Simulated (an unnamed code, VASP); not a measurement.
## One calculation of Zn2CdSe3, two programs

```
CELL_PARAMETERS angstrom
4.14642 0.00000 0.00000
-2.07321 3.59090 0.00000
0.00000 0.00000 20.59477
ATOMIC_POSITIONS crystal
Zn 0.00000 0.00000 0.15537
Zn 0.00000 0.00000 0.83721
Zn 0.66667 0.33333 0.67796
Zn 0.66667 0.33333 0.99649
Cd 0.00000 0.00000 0.50988
Cd 0.66667 0.33333 0.32798
Se 0.00000 0.00000 0.27575
Se 0.00000 0.00000 0.63958
Se 0.00000 0.00000 0.95808
Se 0.66667 0.33333 0.11736
Se 0.66667 0.33333 0.45723
Se 0.66667 0.33333 0.79885
```

Alike in both runs: task relaxation of cell and atoms; functional PBE; k mesh 6 × 6 × 2; occupations gaussian, width 0.02 eV; no spin polarisation.

|  | VASP | unnamed code |
| --- | --- | --- |
| version | VASP 6.6.1 | unnamed code |
| potentials or method | VASP PAW PBE potentials, release 64 (Zn, Cd, Se) | scalar-relativistic, plane waves, PAW |
| plane-wave cutoff (eV) | 600 | 420 |
| valence electrons in the cell | 108 | 184 |

|  | VASP | unnamed code | unnamed code less VASP |
| --- | --- | --- | --- |
| gap on the k mesh at the Fermi level, each at its own relaxed structure (eV) | 0.65 | 0.67 | +0.021 |
| relaxed volume (Å³/atom) | 25.67 | 25.55 | -0.120 |
| relaxed length of the cell vector where the two differ most in proportion (Å) | 20.619 | 20.582 | -0.0374 |

VASP's potentials hold 108 valence electrons a cell and the unnamed code's 184, so a difference there can come from the potentials and not from the codes.

Time and hardware:

|  | VASP | unnamed code |
| --- | --- | --- |
| wall time | not given | 44 s |
| run on | 1 core | 4 threads |
| processor | virtual AMD Turin | Arm Neoverse V2 |
| launch command | `mpirun -np 1 vasp_std > vasp.out` | `dft run input.yaml --threads 4 --pin off --max-ram 8192MiB --backend cpu --events-out ev --progress --plain --runs-dir out` |

Each run was timed once on a shared host, so it is rough. The unnamed code's time covers its whole relaxation, of 3 steps. The unnamed code was a development build. These times show the scale of the cost.
